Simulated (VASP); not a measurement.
# LiCoAs (P4/nmm) in VASP: single point with LDA

Aim: the single point of LiCoAs with LDA.

Program: VASP 6.6.1. These are calculated values, not measurements. Logs are shortened: lines on timing, memory, paths and dates and some standing lists are left out, and cuts for length are marked.

**1. The cell of the first run**

The structure is tetragonal, space group P4/nmm (No. 129). Conventional cell: a = 3.658 Å, b = 3.658 Å, c = 6.039 Å, α = 90.00°, β = 90.00°, γ = 90.00°. Li (site symmetry 4mm) has 6 As at 2.66 to 3.36 Å and 4 Co at 2.70 Å and 4 Li at 3.31 Å within 3.5 Å. Co (site symmetry -4m2) has 4 As at 2.29 Å and 4 Co at 2.59 Å and 4 Li at 2.70 Å within 3.0 Å. As (site symmetry 4mm) has 4 Co at 2.29 Å and 5 Li at 2.66 to 2.68 Å within 3.0 Å.

**2. Single point, LDA (13.47 Å³/atom)**

INCAR reads:

```
SYSTEM = LiCoAs
PREC = Accurate
ENCUT = 520
EDIFF = 1E-7
ISMEAR = -1
SIGMA = 0.05
LREAL = .False.
LASPH = .True.
NELM = 60
ALGO = Normal
ISIF = 2
LWAVE = .False.
LCHARG = .False.
GGA = CA
NBANDS = 26
```

KPOINTS reads:

```
regular mesh
0
Gamma
  8 8 5
  0 0 0
```

POSCAR reads:

```
LiCoAs
1.0
    3.6578597745      0.0000000000      0.0000000000
    0.0000000000      3.6578597745      0.0000000000
    0.0000000000      0.0000000000      6.0388986993
Li Co As
2 2 2
Direct
    0.0000000000      0.5000000000      0.6708414200
    0.5000000000      0.0000000000      0.3291585800
    0.5000000000      0.5000000000      0.0000000000
    0.0000000000      0.0000000000      0.0000000000
    0.5000000000      0.0000000000      0.7721379400
    0.0000000000      0.5000000000      0.2278620600
```

Potentials or basis: VASP PAW LDA potentials, release 64 (Li_sv, Co, As).

Launch:

```console
cat potpaw_LDA.64/Li_sv/POTCAR potpaw_LDA.64/Co/POTCAR potpaw_LDA.64/As/POTCAR > POTCAR
mpirun -np 1 vasp_std > vasp.out
```

OUTCAR:

```text
SYSTEM = LiCoAs
   PREC = Accurate
   ENCUT = 520
   EDIFF = 1E-7
   ISMEAR = -1
   LREAL = .False.
   LASPH = .True.
   NELM = 60
   ISIF = 2
   GGA = CA

 ion  position               nearest neighbor table
   1  0.000  0.500  0.671-   5 2.66   5 2.66   5 2.66   5 2.66   6 2.68   3 2.70   3 2.70   4 2.70
                             4 2.70
   2  0.500  0.000  0.329-   6 2.66   6 2.66   6 2.66   6 2.66   5 2.68   3 2.70   4 2.70   4 2.70
                             3 2.70
   3  0.500  0.500  0.000-   5 2.29   6 2.29   5 2.29   6 2.29   4 2.59   4 2.59   4 2.59   4 2.59
                             1 2.70   2 2.70   2 2.70   1 2.70
   4  0.000  0.000  0.000-   5 2.29   6 2.29   6 2.29   5 2.29   3 2.59   3 2.59   3 2.59   3 2.59
                             2 2.70   1 2.70   2 2.70   1 2.70
   5  0.500  0.000  0.772-   3 2.29   4 2.29   3 2.29   4 2.29   1 2.66   1 2.66   1 2.66   1 2.66
                             2 2.68
   6  0.000  0.500  0.228-   3 2.29   4 2.29   4 2.29   3 2.29   2 2.66   2 2.66   2 2.66   2 2.66
                             1 2.68

  LATTYP: Found a simple tetragonal cell.
 ALAT       =     3.6578597745
 C/A-ratio  =     1.6509377263

  Lattice vectors:

 A1 = (   3.6578597745,   0.0000000000,   0.0000000000)
 A2 = (   0.0000000000,   3.6578597745,   0.0000000000)
 A3 = (   0.0000000000,   0.0000000000,   6.0388986993)

Analysis of symmetry for initial positions (statically):
=====================================================================
 Subroutine PRICEL returns:
 Original cell was already a primitive cell.

 Routine SETGRP: Setting up the symmetry group for a
 simple tetragonal supercell.

 Subroutine GETGRP returns: Found 16 space group operations
 (whereof  8 operations were pure point group operations)
 out of a pool of 16 trial point group operations.

The static configuration has the point symmetry D_2d.
 The point group associated with its full space group is D_4h.

Analysis of symmetry for dynamics (positions and initial velocities):
=====================================================================
 Subroutine PRICEL returns:
 Original cell was already a primitive cell.

 Routine SETGRP: Setting up the symmetry group for a
 simple tetragonal supercell.

 Subroutine GETGRP returns: Found 16 space group operations
 (whereof  8 operations were pure point group operations)
 out of a pool of 16 trial point group operations.

The dynamic configuration has the point symmetry D_2d.
 The point group associated with its full space group is D_4h.

 Subroutine INISYM returns: Found 16 space group operations
 (whereof  8 operations are pure point group operations),
 and found     1 'primitive' translations

----------------------------------------------------------------------------------------

                                     Primitive cell

  volume of cell :      80.8001

  direct lattice vectors                    reciprocal lattice vectors
     3.657859774  0.000000000  0.000000000     0.273383908  0.000000000  0.000000000
     0.000000000  3.657859774  0.000000000     0.000000000  0.273383908  0.000000000
     0.000000000  0.000000000  6.038898699     0.000000000  0.000000000  0.165593107

  length of vectors
     3.657859774  3.657859774  6.038898699     0.273383908  0.273383908  0.165593107

  position of ions in fractional coordinates (direct lattice)
     0.000000000  0.500000000  0.670841420
     0.500000000  0.000000000  0.329158580
     0.500000000  0.500000000  0.000000000
     0.000000000  0.000000000  0.000000000
     0.500000000  0.000000000  0.772137940
     0.000000000  0.500000000  0.227862060

  ion indices of the primitive-cell ions
   primitive index   ion index
                 1           1
                 2           2
                 3           3
                 4           4
                 5           5
                 6           6

----------------------------------------------------------------------------------------

 KPOINTS: regular mesh

Automatic generation of k-mesh.
 Grid dimensions read from file:
 generate k-points for:    8    8    5

 Generating k-lattice:

  Cartesian coordinates                     Fractional coordinates (reciprocal lattice)
     0.034172988  0.000000000  0.000000000     0.125000000  0.000000000  0.000000000
     0.000000000  0.034172988  0.000000000     0.000000000  0.125000000  0.000000000
     0.000000000  0.000000000  0.033118621     0.000000000  0.000000000  0.200000000

  Length of vectors
     0.034172988  0.034172988  0.033118621

  Shift w.r.t. Gamma in fractional coordinates (k-lattice)
     0.000000000  0.000000000  0.000000000

 Subroutine IBZKPT returns following result:
 ===========================================

 Found     45 irreducible k-points:

 Following reciprocal coordinates:
            Coordinates               Weight
  0.000000  0.000000  0.000000      1.000000
  0.125000  0.000000  0.000000      4.000000
  0.250000  0.000000  0.000000      4.000000
  0.375000  0.000000  0.000000      4.000000
  0.500000  0.000000  0.000000      2.000000
  0.125000  0.125000  0.000000      4.000000
[... 16 lines left out ...]
  0.375000  0.125000  0.200000     16.000000
  0.500000  0.125000  0.200000      8.000000
 [... further k-points ...]
   k-points           NKPTS =     45   k-points in BZ     NKDIM =     45   number of bands    NBANDS=     26
   number of dos      NEDOS =    301   number of ions     NIONS =      6
   total plane-waves  NPLWV =  37632
   dimension x,y,z NGX =    28 NGY =   28 NGZ =   48
   dimension x,y,z NGXF=    56 NGYF=   56 NGZF=   96
   ions per type =               2   2   2
   NGX,Y,Z   is equivalent  to a cutoff of  12.73, 12.73, 13.21 a.u.
   NGXF,Y,Z  is equivalent  to a cutoff of  25.45, 25.45, 26.43 a.u.
 SYSTEM =  LiCoAs
   PREC   = accura    normal or accurate (medium, high low for compatibility)
   ISTART =      0    job   : 0-new  1-cont  2-samecut
   ICHARG =      2    charge: 1-file 2-atom 10-const
   ISPIN  =      1    spin polarized calculation?
   LNONCOLLINEAR =      F non collinear calculations
   LSORBIT =      F    spin-orbit coupling
   LASPH  =      T    aspherical Exc in radial PAW
   ENCUT  =  520.0 eV  38.22 Ry    6.18 a.u.   6.80  6.80 11.23*2*pi/ulx,y,z
   NELM   =     60;   NELMIN=  2; NELMDL= -5     # of ELM steps
   EDIFF  = 0.1E-06   stopping-criterion for ELM
   LREAL  =      F    real-space projection
   EDIFFG = 0.1E-05   stopping-criterion for IOM
   NSW    =      0    number of steps for IOM
   IBRION =     -1    ionic relax: 0-MD 1-quasi-New 2-CG
   NFREE  =      0    steps in history (QN), initial steepest desc. (CG)
   ISIF   =      2    stress and relaxation
   ISYM   =      2    0-nonsym 1-usesym 2-fastsym
   POTIM  = 0.5000    time-step for ionic-motion
   TEBEG  =    0.0;   TEEND  =   0.0 temperature during run
   PSTRESS=    0.0 pullay stress
   NELECT =      34.0000    total number of electrons
   NUPDOWN=      -1.0000    fix difference up-down
   EMIN   =  10.00;   EMAX   =-10.00  energy-range for DOS
   EFERMI =   0.00;   METHOD = LEGACY
   ISMEAR =    -1;   SIGMA  =   0.05  broadening in eV -4-tet -1-fermi 0-gaus
   EFERMI_NEDOS =   21; number of points for ismear=-14 and -15
   IALGO  =     38    algorithm
   IMIX   =      4    mixing-type and parameters
     AMIX     =   0.40;   BMIX     =  1.00
     AMIX_MAG =   1.60;   BMIX_MAG =  1.00
  volume/ion in A,a.u.               =      13.47        90.88
  Fermi-wavevector in a.u.,A,eV,Ry     =   1.226772  2.318263 20.476354  1.504970
  Thomas-Fermi vector in A             =   2.361760
   LORBIT       =      0    0 simple, 1 ext, 2 COOP (PROOUT), +10 PAW based schemes
   GGA     = CA    functional components
   LHFCALC =     F    Hartree Fock is set to
   AEXX    =    0.0000 exact exchange contribution
   IVDW    =     0    specifies the selected vdW correction
   LEPSILON=     F    determine dielectric tensor
   LRPA    =     F    only Hartree local field effects (RPA)
 non-spin polarized calculation
  energy-cutoff  :      520.00
  volume of cell :       80.80
 maximum number of plane-waves:      2228
 NGX is ok and might be reduce to    28
   NGX = 13   NGY = 13   NGZ = 23

 number of electron      33.9999980 magnetization

 Free energy of the ion-electron system (eV)
  ---------------------------------------------------
  ext. energy  EPLUGINS =         0.00000000
  ---------------------------------------------------
  free energy    TOTEN  =       -34.65693767 eV

  energy without entropy =      -34.62115440  energy(sigma->0) =      -34.63904603

 E-fermi :   6.6222     XC(G=0): -10.9224

 val. band max:        6.5848862525   @ k =   0.3750   0.1250   0.0000
 cond. band min:       6.6493701428   @ k =   0.5000   0.5000   0.0000
 fundamental gap:      0.0644838903
 Fermi energy:         6.6222010364

 k-point     1 :       0.0000    0.0000    0.0000
  band No.  band energies     occupation
      1     -38.6106      2.00000
      2     -38.6041      2.00000
      3      -6.6317      2.00000
      4      -4.9283      2.00000
      5       0.4205      2.00000
      6       1.9448      2.00000
[... 18 lines left out ...]
     25      12.5300      0.00000
     26      12.5300      0.00000

 k-point     2 :       0.1250    0.0000    0.0000
  band No.  band energies     occupation
      1     -38.6102      2.00000
      2     -38.6042      2.00000
      3      -6.5127      2.00000
      4      -4.9014      2.00000
      5       0.5578      2.00000
      6       1.9924      2.00000
[... 18 lines left out ...]
     25      12.7885      0.00000
     26      13.1640      0.00000

 k-point     3 :       0.2500    0.0000    0.0000
  band No.  band energies     occupation
      1     -38.6091      2.00000
      2     -38.6045      2.00000
      3      -6.1783      2.00000
      4      -4.8646      2.00000
      5       0.9333      2.00000
      6       1.8738      2.00000
[... 572 lines left out ...]
 k-point    23 :       0.3750    0.1250    0.2000
  band No.  band energies     occupation
      1     -38.6074      2.00000
      2     -38.6051      2.00000
      3      -5.5639      2.00000
      4      -4.9068      2.00000
      5       1.0255      2.00000
      6       1.2191      2.00000
[... 18 lines left out ...]
     25      13.2536      0.00000
     26      13.7311      0.00000

 k-point    24 :       0.5000    0.1250    0.2000
  band No.  band energies     occupation
      1     -38.6061      2.00000
      2     -38.6061      2.00000
      3      -5.1369      2.00000
      4      -5.1369      2.00000
      5       0.9029      2.00000
      6       0.9029      2.00000
[... 18 lines left out ...]
     25      13.2273      0.00000
     26      13.2273      0.00000

 [... further k-points ...]

------------------------ aborting loop because EDIFF is reached ----------------------------------------

  FORCE on cell =-STRESS in cart. coord.  units (eV):
  Direction    XX          YY          ZZ          XY          YZ          ZX
  --------------------------------------------------------------------------------------
  -------------------------------------------------------------------------------------
  Total        0.1586768      0.1586768     -0.3026098      0.0000000      0.0000000     -0.0000000
  in kB        3.1463873      3.1463873     -6.0004202      0.0000000      0.0000000     -0.0000000
  external PRESSURE =       0.0974515 kB  Pullay stress =       0.0000000 kB

 VOLUME and BASIS-vectors are now :
 -----------------------------------------------------------------------------
  energy-cutoff  :      520.00
  volume of cell :       80.80
      direct lattice vectors                 reciprocal lattice vectors
     3.657859774  0.000000000  0.000000000     0.273383908  0.000000000  0.000000000
     0.000000000  3.657859774  0.000000000     0.000000000  0.273383908  0.000000000
     0.000000000  0.000000000  6.038898699     0.000000000  0.000000000  0.165593107

 POSITION                                       TOTAL-FORCE (eV/Angst)
 -----------------------------------------------------------------------------------
      0.00000      1.82893      4.05114        -0.000000      0.000000     -0.025648
      1.82893      0.00000      1.98776        -0.000000      0.000000      0.025648
      1.82893      1.82893      0.00000         0.000000      0.000000      0.000000
      0.00000      0.00000      0.00000        -0.000000      0.000000      0.000000
      1.82893      0.00000      4.66286        -0.000000     -0.000000     -0.196255
      0.00000      1.82893      1.37604        -0.000000      0.000000      0.196255
 -----------------------------------------------------------------------------------
    total drift:                                0.000000      0.000000     -0.000000

  FREE ENERGIE OF THE ION-ELECTRON SYSTEM (eV)
  ---------------------------------------------------
  free  energy   TOTEN  =       -34.6569376671 eV

  energy  without entropy=      -34.6211544002  energy(sigma->0) =      -34.63904603
```

It took 1.8 min on 1 thread of Intel Xeon 8259CL, shared host; peak memory 0.22 GiB.

What came out:

```yaml
Free_energy: -34.6569 eV
Largest_force: 0.196 eV/Å
Band_gap_on_the_k_mesh: zero (bands 17 and 18 overlap by 1.95 eV)
```

Forces in eV/Å, atoms in the order of the input:
```
Li   0.000  0.000 -0.026
Li   0.000  0.000  0.026
Co   0.000  0.000  0.000
Co   0.000  0.000  0.000
As   0.000  0.000 -0.196
As   0.000  0.000  0.196
```

Caveat: the cutoff is under 1.25 times the usual one of these potentials, so pressure, stress and relaxed cells hold a basis-set (Pulay) error; the run has no spin polarisation. Spin polarisation is off, so any magnetic state and its effect on volume and gap are missing.
